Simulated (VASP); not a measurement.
# TePt (Pm-3m) in VASP: settings compared

Aim: see how the results for TePt move with the level of theory and the settings. Levels: r2SCAN+U, r2SCAN50. Tasks: single point.

Program: VASP 6.6.1. These are calculated values, not measurements. Logs are shortened: lines on timing, memory, paths and dates and some standing lists are left out, and cuts for length are marked.

## (1) The cell of the first run

Symmetry: Pm-3m, No. 221, cubic system. The conventional cell has a = 3.559 Å, b = 3.559 Å, c = 3.559 Å, α = 90.00°, β = 90.00°, γ = 90.00°. Within 4.1 Å of Pt (site symmetry m-3m) lie 8 Te at 3.08 Å and 6 Pt at 3.56 Å. Within 4.1 Å of Te (site symmetry m-3m) lie 8 Pt at 3.08 Å and 6 Te at 3.56 Å.

## (2) Single point, r2SCAN+U

POSCAR

```
TePt
1.0
    3.5591902800      0.0000000000      0.0000000000
    0.0000000000      3.5591902800      0.0000000000
    0.0000000000      0.0000000000      3.5591902800
Pt Te
1 1
Direct
    0.0000000000      0.0000000000      0.0000000000
    0.5000000000      0.5000000000      0.5000000000
```

INCAR.step1

```
SYSTEM = TePt
PREC = Accurate ; ENCUT = 550
ISMEAR = -1 ; SIGMA = 0.05
LREAL = .False. ; LASPH = .True.
NELM = 200 ; LMAXMIX = 4
LDAU = .True. ; LDAUTYPE = 2
LDAUL = 2 -1 ; LDAUU = 5 0
LDAUJ = 0 0 ; NBANDS = 15
GGA = PE ; ALGO = Normal
EDIFF = 1E-5 ; LWAVE = .True.
LCHARG = .False. ; GGA_COMPAT = .False.
```

INCAR.step2

```
SYSTEM = TePt
PREC = Accurate ; ENCUT = 550
EDIFF = 1E-6 ; ISMEAR = -1
SIGMA = 0.05 ; LREAL = .False.
LASPH = .True. ; NELM = 200
ALGO = Normal ; ISIF = 2
LWAVE = .False. ; LCHARG = .False.
LMAXMIX = 4 ; LDAU = .True.
LDAUTYPE = 2 ; LDAUL = 2 -1
LDAUU = 5 0 ; LDAUJ = 0 0
LDAUPRINT = 1 ; METAGGA = R2SCAN
LMIXTAU = .True. ; NBANDS = 15
ISTART = 1 ; GGA_COMPAT = .False.
```

KPOINTS

```
regular mesh
0
Gamma
  8 8 8
  0 0 0
```

Potentials or basis: VASP PAW PBE potentials, release 64 (Pt, Te).

Started as:

```bash
$ cat potpaw_PBE.64/Pt/POTCAR potpaw_PBE.64/Te/POTCAR > POTCAR
$ cp INCAR.step1 INCAR
$ mpirun -np 1 vasp_std > vasp.out
$ cp INCAR.step2 INCAR
$ mpirun -np 1 vasp_std > vasp.out
```

OUTCAR:

```text
SYSTEM = TePt
   PREC = Accurate
   ENCUT = 550
   EDIFF = 1E-6
   ISMEAR = -1
   LREAL = .False.
   LASPH = .True.
   NELM = 200
   ISIF = 2
   METAGGA = R2SCAN
   ISTART = 1

 ion  position               nearest neighbor table
   1  0.000  0.000  0.000-   2 3.08   2 3.08   2 3.08   2 3.08   2 3.08   2 3.08   2 3.08   2 3.08

   2  0.500  0.500  0.500-   1 3.08   1 3.08   1 3.08   1 3.08   1 3.08   1 3.08   1 3.08   1 3.08

  LATTYP: Found a simple cubic cell.
 ALAT       =     3.5591902800

  Lattice vectors:

 A1 = (   3.5591902800,   0.0000000000,   0.0000000000)
 A2 = (   0.0000000000,   3.5591902800,   0.0000000000)
 A3 = (   0.0000000000,   0.0000000000,   3.5591902800)

Analysis of symmetry for initial positions (statically):
=====================================================================
 Subroutine PRICEL returns:
 Original cell was already a primitive cell.

 Routine SETGRP: Setting up the symmetry group for a
 simple cubic supercell.

 Subroutine GETGRP returns: Found 48 space group operations
 (whereof 48 operations were pure point group operations)
 out of a pool of 48 trial point group operations.

The static configuration has the point symmetry O_h .

Analysis of symmetry for dynamics (positions and initial velocities):
=====================================================================
 Subroutine PRICEL returns:
 Original cell was already a primitive cell.

 Routine SETGRP: Setting up the symmetry group for a
 simple cubic supercell.

 Subroutine GETGRP returns: Found 48 space group operations
 (whereof 48 operations were pure point group operations)
 out of a pool of 48 trial point group operations.

The dynamic configuration has the point symmetry O_h .

 Subroutine INISYM returns: Found 48 space group operations
 (whereof 48 operations are pure point group operations),
 and found     1 'primitive' translations

----------------------------------------------------------------------------------------

                                     Primitive cell

  volume of cell :      45.0872

  direct lattice vectors                    reciprocal lattice vectors
     3.559190280  0.000000000  0.000000000     0.280962781  0.000000000  0.000000000
     0.000000000  3.559190280  0.000000000     0.000000000  0.280962781  0.000000000
     0.000000000  0.000000000  3.559190280     0.000000000  0.000000000  0.280962781

  length of vectors
     3.559190280  3.559190280  3.559190280     0.280962781  0.280962781  0.280962781

  position of ions in fractional coordinates (direct lattice)
     0.000000000  0.000000000  0.000000000
     0.500000000  0.500000000  0.500000000

  ion indices of the primitive-cell ions
   primitive index   ion index
                 1           1
                 2           2

----------------------------------------------------------------------------------------

 KPOINTS: regular mesh

Automatic generation of k-mesh.
 Grid dimensions read from file:
 generate k-points for:    8    8    8

 Generating k-lattice:

  Cartesian coordinates                     Fractional coordinates (reciprocal lattice)
     0.035120348  0.000000000  0.000000000     0.125000000  0.000000000  0.000000000
     0.000000000  0.035120348  0.000000000     0.000000000  0.125000000  0.000000000
     0.000000000  0.000000000  0.035120348     0.000000000  0.000000000  0.125000000

  Length of vectors
     0.035120348  0.035120348  0.035120348

  Shift w.r.t. Gamma in fractional coordinates (k-lattice)
     0.000000000  0.000000000  0.000000000

 Subroutine IBZKPT returns following result:
 ===========================================
[... 46 lines left out ...]
   ENCUT  =  550.0 eV  40.42 Ry    6.36 a.u.   6.81  6.81  6.81*2*pi/ulx,y,z
   NELM   =    200;   NELMIN=  2; NELMDL=  0     # of ELM steps
   EDIFF  = 0.1E-05   stopping-criterion for ELM
   LREAL  =      F    real-space projection
   EDIFFG = 0.1E-04   stopping-criterion for IOM
   NSW    =      0    number of steps for IOM
   IBRION =     -1    ionic relax: 0-MD 1-quasi-New 2-CG
   NFREE  =      0    steps in history (QN), initial steepest desc. (CG)
   ISIF   =      2    stress and relaxation
   ISYM   =      2    0-nonsym 1-usesym 2-fastsym
   POTIM  = 0.5000    time-step for ionic-motion
   TEBEG  =    0.0;   TEEND  =   0.0 temperature during run
   PSTRESS=    0.0 pullay stress
   NELECT =      16.0000    total number of electrons
   NUPDOWN=      -1.0000    fix difference up-down
   EMIN   =  10.00;   EMAX   =-10.00  energy-range for DOS
   EFERMI =   0.00;   METHOD = LEGACY
   ISMEAR =    -1;   SIGMA  =   0.05  broadening in eV -4-tet -1-fermi 0-gaus
   EFERMI_NEDOS =   21; number of points for ismear=-14 and -15
   IALGO  =     38    algorithm
   IMIX   =      4    mixing-type and parameters
     AMIX     =   0.40;   BMIX     =  1.00
     AMIX_MAG =   1.60;   BMIX_MAG =  1.00
  volume/ion in A,a.u.               =      22.54       152.13
  Fermi-wavevector in a.u.,A,eV,Ry     =   1.159036  2.190261 18.277585  1.343365
  Thomas-Fermi vector in A             =   2.295633
   LORBIT       =      0    0 simple, 1 ext, 2 COOP (PROOUT), +10 PAW based schemes
 LDA+U is selected, type is set to LDAUTYPE =  2
   angular momentum for each species LDAUL =     2   -1
   U (eV)           for each species LDAUU =   5.0  0.0
   J (eV)           for each species LDAUJ =   0.0  0.0
   METAGGA = R2SCAN    functional components
   LHFCALC =     F    Hartree Fock is set to
   AEXX    =    0.0000 exact exchange contribution
   IVDW    =     0    specifies the selected vdW correction
   LEPSILON=     F    determine dielectric tensor
   LRPA    =     F    only Hartree local field effects (RPA)
 non-spin polarized calculation
  energy-cutoff  :      550.00
  volume of cell :       45.09
 maximum number of plane-waves:      1357
 NGX is ok and might be reduce to    28
   NGX = 13   NGY = 13   NGZ = 13

atom =   1  type =  1  l = 2

 onsite density matrix

spin component  1

  0.8412  0.0000 -0.0000 -0.0000  0.0000
  0.0000  0.8412  0.0000  0.0000  0.0000
 -0.0000  0.0000  0.9198 -0.0000  0.0000
 -0.0000  0.0000 -0.0000  0.8412 -0.0000
  0.0000  0.0000  0.0000 -0.0000  0.9198

spin component  2

  0.8412  0.0000 -0.0000 -0.0000  0.0000
  0.0000  0.8412  0.0000  0.0000  0.0000
 -0.0000  0.0000  0.9198 -0.0000  0.0000
 -0.0000  0.0000 -0.0000  0.8412 -0.0000
  0.0000  0.0000  0.0000 -0.0000  0.9198

 occupancies and eigenvectors

  o =  0.8412  v =  0.0000  0.1780 -0.0000  0.9840  0.0000  0.0000  0.0000  0.0000  0.0000  0.0000      0.0000  0.0000  0.0000  0.0000  0.0000  0.0000  0.0000  0.0000  0.0000  0.0000
  o =  0.8412  v =  0.0000  0.0000  0.0000  0.0000  0.0000  0.0000  0.1780 -0.0000  0.9840  0.0000      0.0000  0.0000  0.0000  0.0000  0.0000  0.0000  0.0000  0.0000  0.0000  0.0000
  o =  0.8412  v =  1.0000  0.0000  0.0000  0.0000  0.0000  0.0000  0.0000  0.0000  0.0000  0.0000      0.0000  0.0000  0.0000  0.0000  0.0000  0.0000  0.0000  0.0000  0.0000  0.0000
  o =  0.8412  v =  0.0000  0.0000  0.0000  0.0000  0.0000  1.0000  0.0000  0.0000  0.0000  0.0000      0.0000  0.0000  0.0000  0.0000  0.0000  0.0000  0.0000  0.0000  0.0000  0.0000
  o =  0.8412  v =  0.0000 -0.9840  0.0000  0.1780  0.0000  0.0000  0.0000  0.0000  0.0000  0.0000      0.0000  0.0000  0.0000  0.0000  0.0000  0.0000  0.0000  0.0000  0.0000  0.0000
  o =  0.8412  v =  0.0000  0.0000  0.0000  0.0000  0.0000  0.0000 -0.9840  0.0000  0.1780  0.0000      0.0000  0.0000  0.0000  0.0000  0.0000  0.0000  0.0000  0.0000  0.0000  0.0000
  o =  0.9198  v =  0.0000  0.0000  0.0000  0.0000  0.0000  0.0000  0.0000  0.9789 -0.0000 -0.2042      0.0000  0.0000  0.0000  0.0000  0.0000  0.0000  0.0000  0.0000  0.0000  0.0000
  o =  0.9198  v =  0.0000  0.0000  0.9789 -0.0000 -0.2042  0.0000  0.0000  0.0000  0.0000  0.0000      0.0000  0.0000  0.0000  0.0000  0.0000  0.0000  0.0000  0.0000  0.0000  0.0000
  o =  0.9198  v =  0.0000  0.0000  0.0000  0.0000  0.0000  0.0000  0.0000  0.2042 -0.0000  0.9789      0.0000  0.0000  0.0000  0.0000  0.0000  0.0000  0.0000  0.0000  0.0000  0.0000
  o =  0.9198  v =  0.0000  0.0000  0.2042 -0.0000  0.9789  0.0000  0.0000  0.0000  0.0000  0.0000      0.0000  0.0000  0.0000  0.0000  0.0000  0.0000  0.0000  0.0000  0.0000  0.0000

 number of electron      16.0000000 magnetization

 Free energy of the ion-electron system (eV)
  ---------------------------------------------------
  ext. energy  EPLUGINS =         0.00000000
  ---------------------------------------------------
  free energy    TOTEN  =       -72.99441941 eV

  energy without entropy =      -72.98737177  energy(sigma->0) =      -72.99089559

 E-fermi :   8.3634     XC(G=0): -11.7289

 val. band max:        8.3414533352   @ k =   0.5000   0.1250   0.1250
 cond. band min:       8.4019855546   @ k =   0.2500   0.1250   0.1250
 fundamental gap:      0.0605322194
 Fermi energy:         8.3634015549

 k-point     1 :       0.0000    0.0000    0.0000
  band No.  band energies     occupation
      1      -5.6035      2.00000
      2       3.8132      2.00000
      3       3.8132      2.00000
      4       5.5286      2.00000
      5       5.5286      2.00000
      6       5.5286      2.00000
      7       7.2864      2.00000
      8       7.2864      2.00000
      9       7.2864      2.00000
     10       9.1880      0.00000
     11      15.4480      0.00000
     12      15.4480      0.00000
     13      22.0682      0.00000
     14      22.0682      0.00000
[... 401 lines left out ...]
      2       2.5966      2.00000
      3       3.1921      2.00000
      4       4.3818      2.00000
      5       5.2545      2.00000
      6       5.3532      2.00000
      7       5.7266      2.00000
      8       5.9408      2.00000
      9       8.8928      0.00005
     10       9.2176      0.00000
     11      15.4916      0.00000
     12      15.8866      0.00000
     13      18.6530      0.00000
     14      19.0105      0.00000
     15      22.0755      0.00000

 [... further k-points ...]

------------------------ aborting loop because EDIFF is reached ----------------------------------------

  FORCE on cell =-STRESS in cart. coord.  units (eV):
  Direction    XX          YY          ZZ          XY          YZ          ZX
  --------------------------------------------------------------------------------------
  -------------------------------------------------------------------------------------
  Total       -3.5610436     -3.5610436     -3.5610436     -0.0000000     -0.0000000      0.0000000
  in kB     -126.5418706   -126.5418706   -126.5418706     -0.0000000     -0.0000000      0.0000000
  external PRESSURE =    -126.5418706 kB  Pullay stress =       0.0000000 kB

 VOLUME and BASIS-vectors are now :
 -----------------------------------------------------------------------------
  energy-cutoff  :      550.00
  volume of cell :       45.09
      direct lattice vectors                 reciprocal lattice vectors
     3.559190280  0.000000000  0.000000000     0.280962781  0.000000000  0.000000000
     0.000000000  3.559190280  0.000000000     0.000000000  0.280962781  0.000000000
     0.000000000  0.000000000  3.559190280     0.000000000  0.000000000  0.280962781

 POSITION                                       TOTAL-FORCE (eV/Angst)
 -----------------------------------------------------------------------------------
      0.00000      0.00000      0.00000         0.000000      0.000000      0.000000
      1.77960      1.77960      1.77960         0.000000      0.000000      0.000000
 -----------------------------------------------------------------------------------
    total drift:                               -0.000000      0.000000     -0.000000

  FREE ENERGIE OF THE ION-ELECTRON SYSTEM (eV)
  ---------------------------------------------------
  free  energy   TOTEN  =       -72.9944194094 eV

  energy  without entropy=      -72.9873717675  energy(sigma->0) =      -72.99089559
```

Wall time 86 s (1 thread of Intel Xeon 8481C, shared host); peak memory 0.18 GiB.

Results:

```
Free energy            : -72.9944 eV
Pressure               : -12.7 GPa
Band gap on the k mesh : zero (bands 8 and 9 overlap by 3.04 eV)
```

Levels at points of the mesh, in eV from the Fermi level:
```
           k point  band 6  band 7  band 8  band 9  band 10  band 11
(0.00, 0.00, 0.00)   -2.83   -1.08   -1.08   -1.08     0.82     7.08
(0.50, 0.00, 0.00)   -2.78   -2.44    1.96    1.96     5.28     5.60
(0.50, 0.50, 0.00)   -3.35   -2.59   -2.42   -0.20     0.72     8.99
(0.50, 0.50, 0.50)   -2.56    0.67    0.67    0.67     2.20     2.20
```

Eigenvalues of the final occupation matrices:
```csv
site,spin,trace,eigenvalues
site 1 d,1,4.36,0.84 0.84 0.84 0.92 0.92
site 1 d,2,4.36,0.84 0.84 0.84 0.92 0.92
```

Caveat: the cell stands under tension; the PAW data sets were made with another functional, which shifts forces and pressure a little; spin-orbit coupling is left out, which moves the levels of the heavy elements; U without spin polarisation on a metal has little footing; the U is typed as a test and isn't derived for this compound.

(Part 1 of 2 ends here.)

The gap in the log of VASP goes by the Fermi energy; the results here count the filled bands.